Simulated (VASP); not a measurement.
# Hg (Fd-3m) in VASP: relaxation of cell and atoms with PBE

Aim: the relaxation of cell and atoms of Hg with PBE.

All numbers are computed with VASP 6.6.1; they aren't measurements. Logs are shortened: lines on timing, memory, paths and dates and some standing lists are left out, and cuts for length are marked.

### 1 The cell of the first run

The structure is cubic, space group Fd-3m (No. 227). The conventional cell has a = 6.661 Å, b = 6.661 Å, c = 6.661 Å, α = 90.00°, β = 90.00°, γ = 90.00°. Hg (site symmetry -43m) has 4 Hg at 2.88 Å within 3.8 Å.

### 2 Relaxation of cell and atoms, PBE, non-collinear spin, zero start, spin-orbit coupling

INCAR reads:

```
  PREC = Accurate
  ENCUT = 600
  EDIFF = 1E-6
  ISMEAR = -1
  SIGMA = 0.05
  LREAL = False
  LASPH = True
  NELM = 150
  ALGO = Normal
  ISIF = 3
  LWAVE = False
  LCHARG = False
  MAGMOM = 0 0 0 0 0 0
  LORBIT = 11
  LSORBIT = True
  GGA_COMPAT = False
  LORBMOM = True
  GGA = PE
  IBRION = 2
  NSW = 60
  EDIFFG = -0.005
  KPAR = 4
```

KPOINTS reads:

```
regular mesh
0
Gamma
  11 11 11
```

POSCAR reads:

```
Hg
1.0
    0.0000000000      3.3303445432      3.3303445432
    3.3303445432      0.0000000000      3.3303445432
    3.3303445432      3.3303445432      0.0000000000
Hg
2
Direct
   -0.1250000000     -0.1250000000     -0.1250000000
    0.1250000000      0.1250000000      0.1250000000
```

Potentials or basis: VASP PAW PBE potentials, release 64 (Hg).

On the command line:

```bash
> cat potpaw_PBE.64/Hg/POTCAR > POTCAR
> mpirun -np 4 vasp_ncl > vasp.out
```

OUTCAR:

```text
PREC = Accurate
   ENCUT = 600
   EDIFF = 1E-6
   ISMEAR = -1
   LREAL = False
   LASPH = True
   NELM = 150
   ISIF = 3
   LORBIT = 11
   LSORBIT = True
   GGA = PE
   IBRION = 2
   NSW = 60
   EDIFFG = -0.005

 ion  position               nearest neighbor table
   1  0.875  0.875  0.875-   2 2.88   2 2.88   2 2.88   2 2.88
   2  0.125  0.125  0.125-   1 2.88   1 2.88   1 2.88   1 2.88

  LATTYP: Found a face centered cubic cell.
 ALAT       =     6.6606890864

  Lattice vectors:

 A1 = (   0.0000000000,   3.3303445432,   3.3303445432)
 A2 = (   3.3303445432,   0.0000000000,   3.3303445432)
 A3 = (   3.3303445432,   3.3303445432,   0.0000000000)

Analysis of symmetry for initial positions (statically):
=====================================================================
 Subroutine PRICEL returns:
 Original cell was already a primitive cell.

 Routine SETGRP: Setting up the symmetry group for a
 face centered cubic supercell.

 Subroutine GETGRP returns: Found 48 space group operations
 (whereof 12 operations were pure point group operations)
 out of a pool of 48 trial point group operations.

The static configuration has the point symmetry D_3d.
 The point group associated with its full space group is O_h .

Analysis of symmetry for dynamics (positions and initial velocities):
=====================================================================
 Subroutine PRICEL returns:
 Original cell was already a primitive cell.

 Routine SETGRP: Setting up the symmetry group for a
 face centered cubic supercell.

 Subroutine GETGRP returns: Found 48 space group operations
 (whereof 12 operations were pure point group operations)
 out of a pool of 48 trial point group operations.

The dynamic configuration has the point symmetry D_3d.
 The point group associated with its full space group is O_h .

Analysis of structural, dynamic, and magnetic symmetry:
=====================================================================
 Subroutine PRICEL returns:
 Original cell was already a primitive cell.

 Routine SETGRP: Setting up the symmetry group for a
 face centered cubic supercell.

 Subroutine GETGRP returns: Found 48 space group operations
 (whereof 12 operations were pure point group operations)
 out of a pool of 48 trial point group operations.

The overall configuration has the point symmetry D_3d.
 The point group associated with its full space group is O_h .

 Subroutine INISYM returns: Found 48 space group operations
 (whereof 12 operations are pure point group operations),
 and found     1 'primitive' translations

----------------------------------------------------------------------------------------

                                     Primitive cell

  volume of cell :      73.8750

  direct lattice vectors                    reciprocal lattice vectors
     0.000000000  3.330344543  3.330344543    -0.150134616  0.150134616  0.150134616
     3.330344543  0.000000000  3.330344543     0.150134616 -0.150134616  0.150134616
     3.330344543  3.330344543  0.000000000     0.150134616  0.150134616 -0.150134616

  length of vectors
     4.709818420  4.709818420  4.709818420     0.260040783  0.260040783  0.260040783

  position of ions in fractional coordinates (direct lattice)
     0.875000000  0.875000000  0.875000000
     0.125000000  0.125000000  0.125000000

  ion indices of the primitive-cell ions
   primitive index   ion index
                 1           1
                 2           2

----------------------------------------------------------------------------------------

 KPOINTS: regular mesh

Automatic generation of k-mesh.
 Grid dimensions read from file:
 generate k-points for:   11   11   11

 Generating k-lattice:

  Cartesian coordinates                     Fractional coordinates (reciprocal lattice)
    -0.013648601  0.013648601  0.013648601     0.090909091  0.000000000  0.000000000
     0.013648601 -0.013648601  0.013648601     0.000000000  0.090909091  0.000000000
     0.013648601  0.013648601 -0.013648601     0.000000000  0.000000000  0.090909091

  Length of vectors
     0.023640071  0.023640071  0.023640071

  Shift w.r.t. Gamma in fractional coordinates (k-lattice)
     0.000000000  0.000000000  0.000000000

 Subroutine IBZKPT returns following result:
 ===========================================

 Found     56 irreducible k-points:

 Following reciprocal coordinates:
            Coordinates               Weight
  0.000000  0.000000  0.000000      1.000000
[... 53 lines left out ...]
   NELECT =      24.0000    total number of electrons
   NUPDOWN=      -1.0000    fix difference up-down
   EMIN   =  10.00;   EMAX   =-10.00  energy-range for DOS
   EFERMI =   0.00;   METHOD = LEGACY
   ISMEAR =    -1;   SIGMA  =   0.05  broadening in eV -4-tet -1-fermi 0-gaus
   EFERMI_NEDOS =   21; number of points for ismear=-14 and -15
   IALGO  =     38    algorithm
   IMIX   =      4    mixing-type and parameters
     AMIX     =   0.40;   BMIX     =  1.00
     AMIX_MAG =   1.60;   BMIX_MAG =  1.00
  volume/ion in A,a.u.               =      36.94       249.27
  Fermi-wavevector in a.u.,A,eV,Ry     =   1.125415  2.126726 17.232584  1.266559
  Thomas-Fermi vector in A             =   2.262092
   LORBIT       =     11    0 simple, 1 ext, 2 COOP (PROOUT), +10 PAW based schemes
   GGA     = PE    functional components
   LHFCALC =     F    Hartree Fock is set to
   AEXX    =    0.0000 exact exchange contribution
   IVDW    =     0    specifies the selected vdW correction
   LEPSILON=     F    determine dielectric tensor
   LRPA    =     F    only Hartree local field effects (RPA)
 conjugate gradient relaxation of ions
  energy-cutoff  :      600.00
  volume of cell :       73.88
 maximum number of plane-waves:      4978
 NGX is ok and might be reduce to    40

--------------------------------------- Ionic step        1  -------------------------------------------

 number of electron      24.0000004 magnetization       0.0000000      0.0000000      0.0000000

 number of electron      24.0000004 magnetization       0.0000000     -0.0000000     -0.0000000

 number of electron      24.0000004 magnetization       0.0000000     -0.0000000      0.0000000

 number of electron      24.0000004 magnetization      -0.0000000     -0.0000000     -0.0000000

 Free energy of the ion-electron system (eV)
  ---------------------------------------------------
  ext. energy  EPLUGINS =         0.00000000
  ---------------------------------------------------
  free energy    TOTEN  =        -0.58827143 eV

  energy without entropy =       -0.57862359  energy(sigma->0) =       -0.58344751

------------------------ aborting loop because EDIFF is reached ----------------------------------------

  FORCE on cell =-STRESS in cart. coord.  units (eV):
  Direction    XX          YY          ZZ          XY          YZ          ZX
  --------------------------------------------------------------------------------------
  -------------------------------------------------------------------------------------
  Total        0.8163692      0.8163692      0.8163692      0.0000000      0.0000000      0.0000000
  in kB       17.7051534     17.7051534     17.7051534      0.0000000      0.0000000      0.0000000
  external PRESSURE =      17.7051534 kB  Pullay stress =       0.0000000 kB
[... 107 lines left out ...]
 number of electron      24.0000002 magnetization       0.0000000     -0.0000000     -0.0000000

 number of electron      24.0000002 magnetization      -0.0000000      0.0000000      0.0000000

 E-fermi :  -0.0203     XC(G=0):  -7.1961

 val. band max:       -0.0383376815   @ k =  -0.3636   0.3636   0.0000
 cond. band min:      -0.0171427067   @ k =  -0.2727   0.3636   0.0909
 fundamental gap:      0.0211949749
 Fermi energy:        -0.0203417679

 k-point     1 :       0.0000    0.0000    0.0000
  band No.  band energies     occupation
      1      -8.1721      1.00000
      2      -8.1721      1.00000
      3      -8.1721      1.00000
      4      -8.1721      1.00000
      5      -8.0483      1.00000
      6      -8.0483      1.00000
[... 1034 lines left out ...]
 number of electron      23.9999996 magnetization      -0.0000000     -0.0000000     -0.0000000

 number of electron      23.9999996 magnetization      -0.0000000      0.0000000     -0.0000000

 Free energy of the ion-electron system (eV)
  ---------------------------------------------------
  ext. energy  EPLUGINS =         0.00000000
  ---------------------------------------------------
  free energy    TOTEN  =        -0.64873142 eV

  energy without entropy =       -0.64033588  energy(sigma->0) =       -0.64453365

 E-fermi :   0.0882     XC(G=0):  -7.3855

 val. band max:        0.0607756998   @ k =  -0.2727   0.3636   0.0909
 cond. band min:       0.1070945708   @ k =  -0.3636   0.2727   0.0000
 fundamental gap:      0.0463188710
 Fermi energy:         0.0882014042

 k-point     1 :       0.0000    0.0000    0.0000
  band No.  band energies     occupation
      1      -8.1017      1.00000
      2      -8.1017      1.00000
      3      -8.1017      1.00000
      4      -8.1017      1.00000
      5      -7.9692      1.00000
      6      -7.9692      1.00000
[... 860 lines left out ...]
  FREE ENERGIE OF THE ION-ELECTRON SYSTEM (eV)
  ---------------------------------------------------
  free  energy   TOTEN  =        -0.6487314240 eV

  energy  without entropy=       -0.6403358847  energy(sigma->0) =       -0.64453365

 reached required accuracy - stopping structural energy minimisation

 orbital moment (x)

 # of ion     p       d       tot
 ----------------------------------------
  1        -0.000   0.000   0.000
  2         0.000   0.000   0.000
 ----------------------------------------
           -0.000   0.000   0.000

 orbital moment (y)

 # of ion     p       d       tot
 ----------------------------------------
  1         0.000  -0.000  -0.000
  2         0.000   0.000   0.000
 ----------------------------------------
            0.000  -0.000  -0.000

 orbital moment (z)

 # of ion     p       d       tot
 ----------------------------------------
  1         0.000   0.000   0.000
  2         0.000   0.000   0.000
 ----------------------------------------
            0.000   0.000   0.000

 Spin-Orbit-Coupling matrix elements

 Ion:    1  E_soc:     -0.4765607
 l=   1
     0.0000000    -0.0119280    -0.0119280
    -0.0119280     0.0000000    -0.0119280
    -0.0119280    -0.0119280     0.0000000
 l=   2
     0.0000000    -0.0137667     0.0000000    -0.0137667    -0.0537322
    -0.0137667     0.0000000    -0.0402991    -0.0137667    -0.0134330
     0.0000000    -0.0402991     0.0000000    -0.0402991     0.0000000
    -0.0137667    -0.0137667    -0.0402991     0.0000000    -0.0134330
    -0.0537322    -0.0134330     0.0000000    -0.0134330     0.0000000
 l=   3
     0.0000000     0.0000000     0.0000000     0.0000000     0.0000000     0.0000000     0.0000000
     0.0000000     0.0000000     0.0000000     0.0000000     0.0000000     0.0000000     0.0000000
     0.0000000     0.0000000     0.0000000     0.0000000     0.0000000     0.0000000     0.0000000
     0.0000000     0.0000000     0.0000000     0.0000000     0.0000000     0.0000000     0.0000000
     0.0000000     0.0000000     0.0000000     0.0000000     0.0000000     0.0000000     0.0000000
     0.0000000     0.0000000     0.0000000     0.0000000     0.0000000     0.0000000     0.0000000
     0.0000000     0.0000000     0.0000000     0.0000000     0.0000000     0.0000000     0.0000000

 Ion:    2  E_soc:     -0.4765607
 l=   1
     0.0000000    -0.0119280    -0.0119280
    -0.0119280     0.0000000    -0.0119280
    -0.0119280    -0.0119280     0.0000000
 l=   2
     0.0000000    -0.0137667     0.0000000    -0.0137667    -0.0537322
    -0.0137667     0.0000000    -0.0402991    -0.0137667    -0.0134330
     0.0000000    -0.0402991     0.0000000    -0.0402991     0.0000000
    -0.0137667    -0.0137667    -0.0402991     0.0000000    -0.0134330
    -0.0537322    -0.0134330     0.0000000    -0.0134330     0.0000000
 l=   3
     0.0000000     0.0000000     0.0000000     0.0000000     0.0000000     0.0000000     0.0000000
     0.0000000     0.0000000     0.0000000     0.0000000     0.0000000     0.0000000     0.0000000
     0.0000000     0.0000000     0.0000000     0.0000000     0.0000000     0.0000000     0.0000000
     0.0000000     0.0000000     0.0000000     0.0000000     0.0000000     0.0000000     0.0000000
     0.0000000     0.0000000     0.0000000     0.0000000     0.0000000     0.0000000     0.0000000
     0.0000000     0.0000000     0.0000000     0.0000000     0.0000000     0.0000000     0.0000000
     0.0000000     0.0000000     0.0000000     0.0000000     0.0000000     0.0000000     0.0000000

 total charge

# of ion       s       p       d       tot
------------------------------------------
    1        0.965   0.138   9.344  10.447
    2        0.965   0.138   9.344  10.447
--------------------------------------------------
tot          1.929   0.276  18.688  20.894

 magnetization (x)

# of ion       s       p       d       tot
------------------------------------------
    1       -0.000   0.000  -0.000  -0.000
    2        0.000  -0.000  -0.000  -0.000
--------------------------------------------------
tot         -0.000  -0.000  -0.000  -0.000

 magnetization (y)

# of ion       s       p       d       tot
------------------------------------------
    1       -0.000   0.000   0.000  -0.000
    2        0.000  -0.000   0.000  -0.000
--------------------------------------------------
tot          0.000  -0.000   0.000  -0.000

 magnetization (z)

# of ion       s       p       d       tot
------------------------------------------
    1       -0.000   0.000   0.000  -0.000
    2        0.000  -0.000   0.000  -0.000
--------------------------------------------------
tot         -0.000  -0.000   0.000  -0.000
```

It took 6.2 min on 4 MPI ranks of AMD EPYC 9R45 (Zen 5), shared host; peak memory 0.67 GiB.

Results:

```yaml
Free_energy: -0.6487 eV
Relaxed_volume: 44.16 Å³/atom
Relaxed_cell: a = 4.999 Å, b = 4.999 Å, c = 4.999 Å, α = 60.00°, β = 60.00°, γ = 60.00°
Space_group_after_relaxing_to_0.1_Å: Fd-3m (No. 227)
Energy_gained_by_relaxing: 30.2 meV/atom
Ionic_steps: 9
Pressure_after_relaxing: 0.0 GPa
Net_moment: 0.00 μB per cell
Valence_electrons_inside_the_program's_atomic_spheres: Hg 10.45
```

The path:
| step | energy change (eV) | largest force (eV/Å) | pressure (GPa) | volume (Å³) |
| --- | --- | --- | --- | --- |
| 1 | 0.0000 | 0.0000 | 1.77 | 73.87 |
| 2 | -0.0350 | 0.0000 | 0.82 | 78.33 |
| 3 | -0.0530 | 0.0000 | 0.50 | 82.74 |
| 4 | -0.0591 | 0.0000 | -0.07 | 92.05 |
| 5 | -0.0597 | 0.0000 | -0.07 | 90.76 |
| 6 | -0.0600 | 0.0000 | 0.10 | 86.69 |
| 7 | -0.0604 | 0.0000 | -0.03 | 88.99 |
| 8 | -0.0604 | 0.0000 | 0.02 | 87.87 |
| 9 | -0.0605 | 0.0000 | 0.00 | 88.33 |

Final structure:
```xyz
2
Lattice="0.0000 3.5347 3.5347 3.5347 0.0000 3.5347 3.5347 3.5347 0.0000" Properties=species:S:1:pos:R:3 pbc="T T T"
Hg    6.1858    6.1858    6.1858
Hg    0.8837    0.8837    0.8837
```

Moments on the atoms (μB; x, y, z):
```
Hg  0.00 0.00 0.00
Hg  0.00 0.00 0.00
```

Caveat: the volume moved by over 15 % at a fixed basis, so the end points are rough.
